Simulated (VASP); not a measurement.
# Si5Ge11 (Cm) in VASP: single point with PBEsol

Aim: the single point of Si5Ge11 with PBEsol.

Everything below comes from runs of VASP 6.6.1. Logs are shortened: lines on timing, memory, paths and dates and some standing lists are left out, and cuts for length are marked.

## 1. The cell of the first run

It takes space group Cm (No. 8, monoclinic). The conventional cell has a = 13.682 Å, b = 7.899 Å, c = 7.899 Å, α = 90.00°, β = 125.26°, γ = 90.00°. Within 3.2 Å of Ge (site symmetry m) lie 1 Ge at 2.42 Å and 3 Si at 2.42 Å. Within 3.2 Å of Ge (site symmetry 1) lie 3 Ge at 2.42 Å and 1 Si at 2.42 Å. Ge (site symmetry 1) has 2 Ge at 2.42 Å and 2 Si at 2.42 Å within 3.2 Å. Ge (site symmetry m) has 4 Ge at 2.42 Å within 3.2 Å. Ge (site symmetry m) has 3 Ge at 2.42 Å and 1 Si at 2.42 Å within 3.2 Å. Ge (site symmetry m) has 3 Ge at 2.42 Å and 1 Si at 2.42 Å within 3.2 Å. Within 3.2 Å of Ge (site symmetry m) lie 3 Ge at 2.42 Å and 1 Si at 2.42 Å. Ge (site symmetry 1) has 3 Ge at 2.42 Å and 1 Si at 2.42 Å within 3.2 Å.

## 2. Single point, PBEsol

The input, INCAR:

```
PREC = Accurate
ENCUT = 500
EDIFF = 1E-6
ISMEAR = 0
SIGMA = 0.1
LREAL = F
LASPH = T
NELM = 120
ALGO = Normal
ISIF = 2
LWAVE = F
LCHARG = F
GGA = PS
NBANDS = 101
GGA_COMPAT = F
```

The input, KPOINTS:

```
regular mesh
0
Gamma
  4 4 4
```

The input, POSCAR:

```
Si5Ge11
1.0
    0.0000000000      5.5857262500     -5.5857262500
    5.5857262500      5.5857262500      0.0000000000
    5.5857262500      0.0000000000     -5.5857262500
Ge Si
11 5
Direct
    0.5000000000      0.0000000000      0.5000000000
    0.0000000000      0.0000000000      0.5000000000
    0.0000000000      0.5000000000      0.5000000000
    0.5000000000      0.0000000000      0.0000000000
    0.5000000000      0.5000000000      0.0000000000
    0.0000000000      0.5000000000      0.0000000000
    0.8750000000      0.3750000000      0.3750000000
    0.8750000000      0.8750000000      0.3750000000
    0.3750000000      0.3750000000      0.8750000000
    0.8750000000      0.3750000000      0.8750000000
    0.8750000000      0.8750000000      0.8750000000
    0.5000000000      0.5000000000      0.5000000000
    0.0000000000      0.0000000000      0.0000000000
    0.3750000000      0.3750000000      0.3750000000
    0.3750000000      0.8750000000      0.3750000000
    0.3750000000      0.8750000000      0.8750000000
```

Potentials or basis: VASP PAW PBE potentials, release 64 (Ge_d, Si).

On the command line:

```console
$ cat potpaw_PBE.64/Ge_d/POTCAR potpaw_PBE.64/Si/POTCAR > POTCAR
$ mpirun -np 1 vasp_std > vasp.out
```

OUTCAR:

```text
PREC = Accurate
   ENCUT = 500
   EDIFF = 1E-6
   ISMEAR = 0
   LREAL = F
   LASPH = T
   NELM = 120
   ISIF = 2
   GGA = PS

 ion  position               nearest neighbor table
   1  0.500  0.000  0.500-   8 2.42  14 2.42  16 2.42  15 2.42
   2  0.000  0.000  0.500-   7 2.42  11 2.42  15 2.42   8 2.42
   3  0.000  0.500  0.500-   8 2.42  10 2.42  14 2.42   7 2.42
   4  0.500  0.000  0.000-   9 2.42  11 2.42  15 2.42  16 2.42
   5  0.500  0.500  0.000-  10 2.42  14 2.42  16 2.42   9 2.42
   6  0.000  0.500  0.000-   7 2.42   9 2.42  11 2.42  10 2.42
[... 8 lines left out ...]
  15  0.375  0.875  0.375-   2 2.42   4 2.42  12 2.42   1 2.42
  16  0.375  0.875  0.875-   1 2.42   5 2.42  13 2.42   4 2.42

  LATTYP: Found a face centered cubic cell.
 ALAT       =    11.1714525000

  Lattice vectors:

 A1 = (   0.0000000000,   5.5857262500,  -5.5857262500)
 A2 = (   5.5857262500,   5.5857262500,   0.0000000000)
 A3 = (   5.5857262500,   0.0000000000,  -5.5857262500)

Analysis of symmetry for initial positions (statically):
=====================================================================
 Subroutine PRICEL returns:
 Original cell was already a primitive cell.

 Routine SETGRP: Setting up the symmetry group for a
 face centered cubic supercell.

 Subroutine GETGRP returns: Found  2 space group operations
 (whereof  2 operations were pure point group operations)
 out of a pool of 48 trial point group operations.

The static configuration has the point symmetry C_1h.

Analysis of symmetry for dynamics (positions and initial velocities):
=====================================================================
 Subroutine PRICEL returns:
 Original cell was already a primitive cell.

 Routine SETGRP: Setting up the symmetry group for a
 face centered cubic supercell.

 Subroutine GETGRP returns: Found  2 space group operations
 (whereof  2 operations were pure point group operations)
 out of a pool of 48 trial point group operations.

The dynamic configuration has the point symmetry C_1h.

 Subroutine INISYM returns: Found  2 space group operations
 (whereof  2 operations are pure point group operations),
 and found     1 'primitive' translations

----------------------------------------------------------------------------------------

                                     Primitive cell

  volume of cell :     348.5531

  direct lattice vectors                    reciprocal lattice vectors
     0.000000000  5.585726250 -5.585726250    -0.089513875  0.089513875 -0.089513875
     5.585726250  5.585726250  0.000000000     0.089513875  0.089513875  0.089513875
     5.585726250  0.000000000 -5.585726250     0.089513875 -0.089513875 -0.089513875

  length of vectors
     7.899409818  7.899409818  7.899409818     0.155042579  0.155042579  0.155042579

  position of ions in fractional coordinates (direct lattice)
     0.500000000  0.000000000  0.500000000
     0.000000000  0.000000000  0.500000000
     0.000000000  0.500000000  0.500000000
     0.500000000  0.000000000  0.000000000
     0.500000000  0.500000000  0.000000000
     0.000000000  0.500000000  0.000000000
[... 8 lines left out ...]
     0.375000000  0.875000000  0.375000000
     0.375000000  0.875000000  0.875000000

  ion indices of the primitive-cell ions
   primitive index   ion index
                 1           1
                 2           2
                 3           3
                 4           4
                 5           5
                 6           6
[... 8 lines left out ...]
                15          15
                16          16

----------------------------------------------------------------------------------------

 KPOINTS: regular mesh

Automatic generation of k-mesh.
 Grid dimensions read from file:
 generate k-points for:    4    4    4

 Generating k-lattice:

  Cartesian coordinates                     Fractional coordinates (reciprocal lattice)
    -0.022378469  0.022378469 -0.022378469     0.250000000  0.000000000  0.000000000
     0.022378469  0.022378469  0.022378469     0.000000000  0.250000000  0.000000000
     0.022378469 -0.022378469 -0.022378469     0.000000000  0.000000000  0.250000000

  Length of vectors
     0.038760645  0.038760645  0.038760645

  Shift w.r.t. Gamma in fractional coordinates (k-lattice)
     0.000000000  0.000000000  0.000000000

 Subroutine IBZKPT returns following result:
 ===========================================

 Found     24 irreducible k-points:

 Following reciprocal coordinates:
            Coordinates               Weight
  0.000000  0.000000  0.000000      1.000000
  0.250000  0.000000  0.000000      2.000000
  0.000000  0.250000  0.000000      4.000000
  0.000000  0.000000  0.250000      2.000000
  0.500000  0.000000  0.000000      1.000000
  0.000000  0.500000  0.000000      2.000000
[... 16 lines left out ...]
 -0.250000  0.500000  0.250000      2.000000
  0.250000 -0.250000  0.500000      4.000000
   k-points           NKPTS =     24   k-points in BZ     NKDIM =     24   number of bands    NBANDS=    101
   number of dos      NEDOS =    301   number of ions     NIONS =     16
   total plane-waves  NPLWV = 216000
   dimension x,y,z NGX =    60 NGY =   60 NGZ =   60
   dimension x,y,z NGXF=   120 NGYF=  120 NGZF=  120
   ions per type =              11   5
   NGX,Y,Z   is equivalent  to a cutoff of  12.63, 12.63, 12.63 a.u.
   NGXF,Y,Z  is equivalent  to a cutoff of  25.25, 25.25, 25.25 a.u.
 SYSTEM =  unknown system
   PREC   = accura    normal or accurate (medium, high low for compatibility)
   ISTART =      0    job   : 0-new  1-cont  2-samecut
   ICHARG =      2    charge: 1-file 2-atom 10-const
   ISPIN  =      1    spin polarized calculation?
   LNONCOLLINEAR =      F non collinear calculations
   LSORBIT =      F    spin-orbit coupling
   LASPH  =      T    aspherical Exc in radial PAW
   ENCUT  =  500.0 eV  36.75 Ry    6.06 a.u.  14.40 14.40 14.40*2*pi/ulx,y,z
   NELM   =    120;   NELMIN=  2; NELMDL= -5     # of ELM steps
   EDIFF  = 0.1E-05   stopping-criterion for ELM
   LREAL  =      F    real-space projection
   EDIFFG = 0.1E-04   stopping-criterion for IOM
   NSW    =      0    number of steps for IOM
   IBRION =     -1    ionic relax: 0-MD 1-quasi-New 2-CG
   NFREE  =      0    steps in history (QN), initial steepest desc. (CG)
   ISIF   =      2    stress and relaxation
   ISYM   =      2    0-nonsym 1-usesym 2-fastsym
   POTIM  = 0.5000    time-step for ionic-motion
   TEBEG  =    0.0;   TEEND  =   0.0 temperature during run
   PSTRESS=    0.0 pullay stress
   NELECT =     174.0000    total number of electrons
   NUPDOWN=      -1.0000    fix difference up-down
   EMIN   =  10.00;   EMAX   =-10.00  energy-range for DOS
   EFERMI =   0.00;   METHOD = LEGACY
   ISMEAR =     0;   SIGMA  =   0.10  broadening in eV -4-tet -1-fermi 0-gaus
   EFERMI_NEDOS =   21; number of points for ismear=-14 and -15
   IALGO  =     38    algorithm
   IMIX   =      4    mixing-type and parameters
     AMIX     =   0.40;   BMIX     =  1.00
     AMIX_MAG =   1.60;   BMIX_MAG =  1.00
  volume/ion in A,a.u.               =      21.78       147.01
  Fermi-wavevector in a.u.,A,eV,Ry     =   1.298678  2.454146 22.947116  1.686565
  Thomas-Fermi vector in A             =   2.429991
   LORBIT       =      0    0 simple, 1 ext, 2 COOP (PROOUT), +10 PAW based schemes
   GGA     = PS    functional components
   LHFCALC =     F    Hartree Fock is set to
   AEXX    =    0.0000 exact exchange contribution
   IVDW    =     0    specifies the selected vdW correction
   LEPSILON=     F    determine dielectric tensor
   LRPA    =     F    only Hartree local field effects (RPA)
 non-spin polarized calculation
 Gauss-broadening in eV      SIGMA  =   0.10
  energy-cutoff  :      500.00
  volume of cell :      348.55
 maximum number of plane-waves:      8904
 NGX is ok and might be reduce to    60
   NGX = 29   NGY = 29   NGZ = 29

 number of electron     174.0000127 magnetization

 Free energy of the ion-electron system (eV)
  ---------------------------------------------------
  ext. energy  EPLUGINS =         0.00000000
  ---------------------------------------------------
  free energy    TOTEN  =       -82.72102679 eV

  energy without entropy =      -82.72069882  energy(sigma->0) =      -82.72086280

 E-fermi :   5.3096     XC(G=0):  -9.9745

 val. band max:        5.1478414491   @ k =   0.0000   0.0000   0.0000
 cond. band min:       5.4436253128   @ k =   0.0000   0.0000   0.0000
 fundamental gap:      0.2957838637
 Fermi energy:         5.3096244063

 k-point     1 :       0.0000    0.0000    0.0000
  band No.  band energies     occupation
      1     -19.5283      2.00000
      2     -19.5257      2.00000
      3     -19.5206      2.00000
      4     -19.5158      2.00000
      5     -19.5095      2.00000
      6     -19.5037      2.00000
[... 91 lines left out ...]
     98       6.3479      0.00000
     99       7.6550      0.00000

 k-point     2 :       0.2500    0.0000    0.0000
  band No.  band energies     occupation
      1     -19.5302      2.00000
      2     -19.5301      2.00000
      3     -19.5231      2.00000
      4     -19.5199      2.00000
      5     -19.5113      2.00000
      6     -19.5028      2.00000
[... 2233 lines left out ...]
     98       8.3426      0.00000
     99       8.4643      0.00000

 k-point    24 :       0.2500   -0.2500    0.5000
  band No.  band energies     occupation
      1     -19.5394      2.00000
      2     -19.5352      2.00000
      3     -19.5316      2.00000
      4     -19.5244      2.00000
      5     -19.5159      2.00000
      6     -19.5050      2.00000
[... 91 lines left out ...]
     98       8.3774      0.00000
     99       8.4525      0.00000
 [bands above 99 left out]

------------------------ aborting loop because EDIFF is reached ----------------------------------------

  FORCE on cell =-STRESS in cart. coord.  units (eV):
  Direction    XX          YY          ZZ          XY          YZ          ZX
  --------------------------------------------------------------------------------------
  -------------------------------------------------------------------------------------
  Total        0.2358083      0.2358083      0.2343569      0.0374981     -0.0285482      0.0285484
  in kB        1.0839286      1.0839286      1.0772570      0.1723659     -0.1312263      0.1312271
  external PRESSURE =       1.0817047 kB  Pullay stress =       0.0000000 kB

 VOLUME and BASIS-vectors are now :
 -----------------------------------------------------------------------------
  energy-cutoff  :      500.00
  volume of cell :      348.55
      direct lattice vectors                 reciprocal lattice vectors
     0.000000000  5.585726250 -5.585726250    -0.089513875  0.089513875 -0.089513875
     5.585726250  5.585726250  0.000000000     0.089513875  0.089513875  0.089513875
     5.585726250  0.000000000 -5.585726250     0.089513875 -0.089513875 -0.089513875

 POSITION                                       TOTAL-FORCE (eV/Angst)
 -----------------------------------------------------------------------------------
      2.79286      2.79286     -5.58573         0.245581     -0.245581      0.245212
      2.79286      0.00000     -2.79286        -0.243338      0.243595     -0.243963
      5.58573      2.79286     -2.79286        -0.243595      0.243338     -0.243963
      0.00000      2.79286     -2.79286         0.000428     -0.489514     -0.000248
      2.79286      5.58573     -2.79286         0.489514     -0.000428     -0.000248
      2.79286      2.79286      0.00000         0.000622     -0.000622      0.000102
[... 8 lines left out ...]
      6.98216      6.98216     -4.18929        -0.216103     -0.229666     -0.201333
      9.77502      6.98216     -6.98216         0.231782     -0.231782      0.217787
 -----------------------------------------------------------------------------------
    total drift:                               -0.000067      0.000066     -0.000000

  FREE ENERGIE OF THE ION-ELECTRON SYSTEM (eV)
  ---------------------------------------------------
  free  energy   TOTEN  =       -82.7210267854 eV

  energy  without entropy=      -82.7206988243  energy(sigma->0) =      -82.72086280
```

Run time: 20 min. Hardware: 1 thread of Intel Xeon Platinum 8375C at 2.90GHz (Ice Lake), shared host; peak memory 0.8 GiB.

Results:

```yaml
Free_energy: -82.7210 eV
Pressure: 0.1 GPa
Largest_force: 0.490 eV/Å
Band_gap_on_the_k_mesh: 0.30 eV
```

Forces in eV/Å, atoms in the order of the input:
```
Ge   0.246 -0.246  0.245
Ge  -0.243  0.244 -0.244
Ge  -0.244  0.243 -0.244
Ge   0.000 -0.490  0.000
Ge   0.490  0.000  0.000
Ge   0.001 -0.001  0.000
Ge   0.226 -0.226  0.243
Ge  -0.260  0.260  0.229
Ge  -0.227  0.227  0.258
Ge  -0.245 -0.228 -0.261
Ge   0.228  0.245 -0.261
Si   0.000  0.000  0.435
Si  -0.217  0.217 -0.216
Si   0.230  0.216 -0.201
Si  -0.216 -0.230 -0.201
Si   0.232 -0.232  0.218
```

Caveat: the PAW data sets were made with another functional, which shifts forces and pressure a little.
